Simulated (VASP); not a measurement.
Crystal: Ga2AsP.

```xyz
4
Lattice="1.9882 1.1479 6.4974 -1.9882 1.1479 6.4974 0.0000 -2.2958 6.4974" Properties=species:S:1:pos:R:3 pbc="T T T"
Ga    0.0000    0.0000   19.4427
Ga    0.0000    0.0000    9.7973
P     0.0000    0.0000   12.1836
As    0.0000    0.0000    2.4337
```

| Item | Value |
| --- | --- |
| Program | VASP 6.6.1 |
| Task | relaxation of cell and atoms |
| Functional | PBEsol |
| Potentials or basis | VASP PAW PBE potentials, release 64 (Ga_d, P, As) |
| Cutoff | 500 eV |
| k mesh | 9 × 9 × 9 |
| Occupations | gaussian, width 0.02 eV |
| Spin | no spin polarisation |

At the start: pressure -2.8 GPa; volume 22.24 Å³/atom.

Where does the relaxation end?

Over 9 steps the energy falls by 8.0 meV/atom and the volume is 21.37 Å³/atom (-3.9 %); space group R3m (No. 160, to 0.1 Å) before and after.

Step by step:
| step | energy change (eV) | largest force (eV/Å) | pressure (GPa) | volume (Å³) |
| --- | --- | --- | --- | --- |
| 1 | 0.0000 | 0.0164 | -2.83 | 88.97 |
| 2 | -0.0259 | 0.0383 | 1.35 | 84.00 |
| 3 | -0.0321 | 0.0216 | -0.06 | 85.46 |
| 4 | -0.0321 | 0.0223 | 0.07 | 85.39 |
| 5 | -0.0321 | 0.0076 | -0.04 | 85.50 |
| 6 | -0.0321 | 0.0097 | -0.01 | 85.49 |
| 7 | -0.0321 | 0.0085 | -0.04 | 85.50 |
| 8 | -0.0321 | 0.0091 | -0.03 | 85.49 |
| 9 | -0.0321 | 0.0013 | 0.00 | 85.47 |

Final structure:
```yaml
crystal:
  lattice:
    - [1.96176, 1.13262, 6.41093]
    - [-1.96176, 1.13262, 6.41093]
    - [0.00000, -2.26524, 6.41093]
  atoms:
    - { symbol: Ga, position: [0.99745, 0.99745, 0.99745] }
    - { symbol: Ga, position: [0.50263, 0.50263, 0.50263] }
    - { symbol: P, position: [0.62511, 0.62511, 0.62511] }
    - { symbol: As, position: [0.12481, 0.12481, 0.12481] }
```

Caveat: the PAW data sets were made with another functional, which shifts forces and pressure a little.

The PBEsol cell relaxation behind this (4 atoms in its input) took 25 min (wall time) on one MPI rank of virtual AMD Turin. Command: `mpirun -np 1 vasp_std > vasp.out`. The host was shared with other jobs, which can slow a run.
